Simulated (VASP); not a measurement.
# MnBC3 (P4/mmm) in VASP: single point with PBE

Aim: the single point of MnBC3 with PBE.

All numbers are computed with VASP 6.6.1; they aren't measurements. Logs are shortened: lines on timing, memory, paths and dates and some standing lists are left out, and cuts for length are marked.

## (1) The cell of the first run

It takes space group P4/mmm (No. 123, tetragonal). Conventional cell: a = 4.139 Å, b = 4.139 Å, c = 3.821 Å, α = 90.00°, β = 90.00°, γ = 90.00°. Within 2.5 Å of Mn (site symmetry 4/mmm) lie 6 C at 1.91 to 2.07 Å. Within 3.9 Å of B (site symmetry 4/mmm) lie 12 C at 2.82 to 2.93 Å and 8 Mn at 3.50 Å and 2 B at 3.82 Å. Within 2.7 Å of C (site symmetry mmm) lie 2 Mn at 2.07 Å. Within 2.5 Å of C (site symmetry 4/mmm) lie 2 Mn at 1.91 Å.

The cell was generated, and may not be a known phase.

## (2) Single point, PBE, collinear spin, ferromagnetic start

Input file INCAR:

```
PREC = Accurate
ENCUT = 700
EDIFF = 1E-6
ISMEAR = 0
SIGMA = 0.1
LREAL = F
LASPH = T
NELM = 200
ALGO = Normal
ISIF = 2
LWAVE = F
LCHARG = T
ISPIN = 2
MAGMOM = 4 0 0 0 0
LORBIT = 11
LMAXMIX = 4
GGA = PE
LELF = T
LVHAR = T
NBANDS = 27
GGA_COMPAT = F
```

Input file KPOINTS:

```
Automatic mesh
0
Gamma
  4 4 4
```

Input file POSCAR:

```
MnBC3
1.0
    4.1390746600      0.0000000000      0.0000000000
    0.0000000000      4.1390746600      0.0000000000
    0.0000000000      0.0000000000      3.8210293700
Mn B C
1 1 3
Direct
    0.5000000000      0.5000000000      0.0000000000
    0.0000000000      0.0000000000      0.5000000000
    0.0000000000      0.5000000000      0.0000000000
    0.5000000000      0.0000000000      0.0000000000
    0.5000000000      0.5000000000      0.5000000000
```

Potentials or basis: VASP PAW PBE potentials, release 64 (Mn_sv, B, C).

Run with:

```sh
$ cat potpaw_PBE.64/Mn_sv/POTCAR potpaw_PBE.64/B/POTCAR potpaw_PBE.64/C/POTCAR > POTCAR
$ mpirun -np 1 vasp_std > vasp.out
```

OUTCAR:

```text
PREC = Accurate
   ENCUT = 700
   EDIFF = 1E-6
   ISMEAR = 0
   LREAL = F
   LASPH = T
   NELM = 200
   ISIF = 2
   ISPIN = 2
   LORBIT = 11
   GGA = PE

 ion  position               nearest neighbor table
   1  0.500  0.500  0.000-   5 1.91   5 1.91   3 2.07   4 2.07   4 2.07   3 2.07
   2  0.000  0.000  0.500-
   3  0.000  0.500  0.000-   1 2.07   1 2.07
   4  0.500  0.000  0.000-   1 2.07   1 2.07
   5  0.500  0.500  0.500-   1 1.91   1 1.91

  LATTYP: Found a simple tetragonal cell.
 ALAT       =     4.1390746600
 C/A-ratio  =     0.9231602916

  Lattice vectors:

 A1 = (   4.1390746600,   0.0000000000,   0.0000000000)
 A2 = (   0.0000000000,   4.1390746600,   0.0000000000)
 A3 = (   0.0000000000,   0.0000000000,   3.8210293700)

Analysis of symmetry for initial positions (statically):
=====================================================================
 Subroutine PRICEL returns:
 Original cell was already a primitive cell.

 Routine SETGRP: Setting up the symmetry group for a
 simple tetragonal supercell.

 Subroutine GETGRP returns: Found 16 space group operations
 (whereof 16 operations were pure point group operations)
 out of a pool of 16 trial point group operations.

The static configuration has the point symmetry D_4h.

Analysis of symmetry for dynamics (positions and initial velocities):
=====================================================================
 Subroutine PRICEL returns:
 Original cell was already a primitive cell.

 Routine SETGRP: Setting up the symmetry group for a
 simple tetragonal supercell.

 Subroutine GETGRP returns: Found 16 space group operations
 (whereof 16 operations were pure point group operations)
 out of a pool of 16 trial point group operations.

The dynamic configuration has the point symmetry D_4h.

Analysis of structural, dynamic, and magnetic symmetry:
=====================================================================
 Subroutine PRICEL returns:
 Original cell was already a primitive cell.

 Routine SETGRP: Setting up the symmetry group for a
 simple tetragonal supercell.

 Subroutine GETGRP returns: Found 16 space group operations
 (whereof 16 operations were pure point group operations)
 out of a pool of 16 trial point group operations.

The overall configuration has the point symmetry D_4h.

 Subroutine INISYM returns: Found 16 space group operations
[... 124 lines left out ...]
   IVDW    =     0    specifies the selected vdW correction
   LEPSILON=     F    determine dielectric tensor
   LRPA    =     F    only Hartree local field effects (RPA)
 spin polarized calculation
 Gauss-broadening in eV      SIGMA  =   0.10
  energy-cutoff  :      700.00
  volume of cell :       65.46
 maximum number of plane-waves:      2784
 NGX is ok and might be reduce to    36

 number of electron      29.9999985 magnetization       0.0021732

 number of electron      29.9999985 magnetization      -0.0015852

 Free energy of the ion-electron system (eV)
  ---------------------------------------------------
  ext. energy  EPLUGINS =         0.00000000
  ---------------------------------------------------
  free energy    TOTEN  =       -29.51760399 eV

  energy without entropy =      -29.49687940  energy(sigma->0) =      -29.50724169

 E-fermi :   3.7423     XC(G=0): -10.3119

 val. band max:        3.7401300153   @ k =   0.2500   0.2500   0.2500
 cond. band min:       3.8137295032   @ k =   0.0000   0.0000   0.2500
 fundamental gap:      0.0735994879
 Fermi energy:         3.7422598600

 spin component 1

 k-point     1 :       0.0000    0.0000    0.0000
  band No.  band energies     occupation
      1     -76.1907      1.00000
      2     -44.9673      1.00000
      3     -44.8746      1.00000
      4     -44.8746      1.00000
      5      -8.6857      1.00000
      6      -5.2684      1.00000
[... 529 lines left out ...]
     26      15.6762      0.00000
     27      15.6762      0.00000
 Fermi energy:         3.7422598600

 spin component 2

 k-point     1 :       0.0000    0.0000    0.0000
  band No.  band energies     occupation
      1     -76.1920      1.00000
      2     -44.9681      1.00000
      3     -44.8762      1.00000
      4     -44.8762      1.00000
      5      -8.6858      1.00000
      6      -5.2685      1.00000
[... 529 lines left out ...]
     26      15.6759      0.00000
     27      15.6768      0.00000

------------------------ aborting loop because EDIFF is reached ----------------------------------------

  FORCE on cell =-STRESS in cart. coord.  units (eV):
  Direction    XX          YY          ZZ          XY          YZ          ZX
  --------------------------------------------------------------------------------------
  -------------------------------------------------------------------------------------
  Total      -11.3228055    -11.3228055     -7.0600746      0.0000000     -0.0000000      0.0000000
  in kB     -277.1262924   -277.1262924   -172.7957170      0.0000000     -0.0000000      0.0000000
  external PRESSURE =    -242.3494339 kB  Pullay stress =       0.0000000 kB

 VOLUME and BASIS-vectors are now :
 -----------------------------------------------------------------------------
  energy-cutoff  :      700.00
  volume of cell :       65.46
      direct lattice vectors                 reciprocal lattice vectors
     4.139074660  0.000000000  0.000000000     0.241599894  0.000000000  0.000000000
     0.000000000  4.139074660  0.000000000     0.000000000  0.241599894  0.000000000
     0.000000000  0.000000000  3.821029370     0.000000000  0.000000000  0.261709582

 POSITION                                       TOTAL-FORCE (eV/Angst)
 -----------------------------------------------------------------------------------
      2.06954      2.06954      0.00000         0.000000      0.000000      0.000000
      0.00000      0.00000      1.91051         0.000000      0.000000      0.000000
      0.00000      2.06954      0.00000         0.000000      0.000000      0.000000
      2.06954      0.00000      0.00000         0.000000      0.000000      0.000000
      2.06954      2.06954      1.91051         0.000000      0.000000      0.000000
 -----------------------------------------------------------------------------------
    total drift:                                0.000000      0.000000     -0.000000

  FREE ENERGIE OF THE ION-ELECTRON SYSTEM (eV)
  ---------------------------------------------------
  free  energy   TOTEN  =       -29.5176039919 eV

  energy  without entropy=      -29.4968793965  energy(sigma->0) =      -29.50724169

 total charge

# of ion       s       p       d       tot
------------------------------------------
    1        2.223   6.118   4.575  12.916
    2        0.935   0.344   0.000   1.279
    3        0.991   1.087   0.000   2.078
    4        0.991   1.087   0.000   2.078
    5        0.997   1.167   0.000   2.164
--------------------------------------------------
tot          6.135   9.804   4.575  20.515

 magnetization (x)

# of ion       s       p       d       tot
------------------------------------------
    1        0.000   0.000  -0.001  -0.001
    2        0.000  -0.000   0.000  -0.000
    3       -0.000  -0.000   0.000  -0.000
    4       -0.000  -0.000   0.000  -0.000
    5       -0.000   0.000   0.000   0.000
--------------------------------------------------
tot         -0.000  -0.000  -0.001  -0.001
```

OSZICAR:

```text
N       E                     dE             d eps       ncg     rms          rms(c)
DAV:   1     0.359508043702E+03    0.35951E+03   -0.17406E+04  2097   0.263E+03
[... 16 lines left out ...]
DAV:  18    -0.295180332147E+02    0.45340E-03   -0.35323E-03  2867   0.654E-01    0.831E-01
DAV:  19    -0.295179371587E+02    0.96056E-04   -0.36782E-04  2733   0.189E-01    0.642E-01
DAV:  20    -0.295177066149E+02    0.23054E-03   -0.14253E-04  3324   0.111E-01    0.350E-01
DAV:  21    -0.295176476543E+02    0.58961E-04   -0.38037E-05  3449   0.492E-02    0.224E-01
DAV:  22    -0.295176075510E+02    0.40103E-04   -0.68330E-05  2975   0.896E-02    0.112E-01
DAV:  23    -0.295176042548E+02    0.32963E-05   -0.13932E-05  2959   0.275E-02    0.501E-02
DAV:  24    -0.295176039919E+02    0.26290E-06   -0.68583E-06  2448   0.289E-02
   1 F= -.29517604E+02 E0= -.29507242E+02  d E =-.207246E-01  mag=    -0.0011
```

It took 3.5 min on 1 thread of AMD EPYC 7R13 (Zen 3), shared host; peak memory 0.25 GiB.

What came out:

- Free energy: -29.5176 eV
- Pressure: -24.2 GPa
- Band gap on the k mesh: zero (filled and empty bands overlap)
- Net moment: 0.00 μB per cell
- Valence electrons inside the program's atomic spheres: Mn 12.92; B 1.28; C 2.08, 2.16 (each value once)

Stress tensor (GPa, compression positive):
```
-27.71   0.00   0.00
  0.00 -27.71   0.00
  0.00   0.00 -17.28
```

Levels at points of the mesh, in eV from the Fermi level:
Spin up:
```csv
k point,band 12,band 13,band 14,band 15,band 16,band 17,band 18,band 19
"(0.00, 0.00, 0.00)",-1.18,-1.18,-1.10,0.36,0.36,0.68,0.77,0.92
"(0.50, 0.00, 0.00)",-2.57,-2.04,-1.16,-0.02,0.69,0.89,1.03,1.16
"(0.50, 0.50, 0.00)",-2.32,-1.66,-1.08,-0.91,-0.91,1.59,1.59,1.73
"(0.00, 0.00, 0.50)",-2.29,-2.29,-1.06,-0.42,0.85,1.07,1.07,1.18
"(0.50, 0.00, 0.50)",-2.36,-2.27,-1.49,-1.47,-1.32,1.39,1.50,1.62
"(0.50, 0.50, 0.50)",-4.64,-4.13,-3.67,0.20,0.25,0.25,2.04,2.65
```
Spin down:
```csv
k point,band 13,band 14,band 15,band 16,band 17,band 18
"(0.00, 0.00, 0.00)",-1.18,-1.11,0.36,0.36,0.68,0.77
"(0.50, 0.00, 0.00)",-2.04,-1.16,-0.02,0.68,0.89,1.03
"(0.50, 0.50, 0.00)",-1.66,-1.08,-0.91,-0.91,1.58,1.58
"(0.00, 0.00, 0.50)",-2.29,-1.07,-0.42,0.85,1.07,1.07
"(0.50, 0.00, 0.50)",-2.27,-1.49,-1.47,-1.32,1.39,1.50
"(0.50, 0.50, 0.50)",-4.13,-3.67,0.20,0.25,0.25,2.04
```

Caveat: the k points lie up to 0.41 Å⁻¹ apart, too coarse for converged energies and pressures of a metal; the moments typed at the start vanished in this run.

The gap in the log of VASP goes by the Fermi energy; the results here count the filled bands.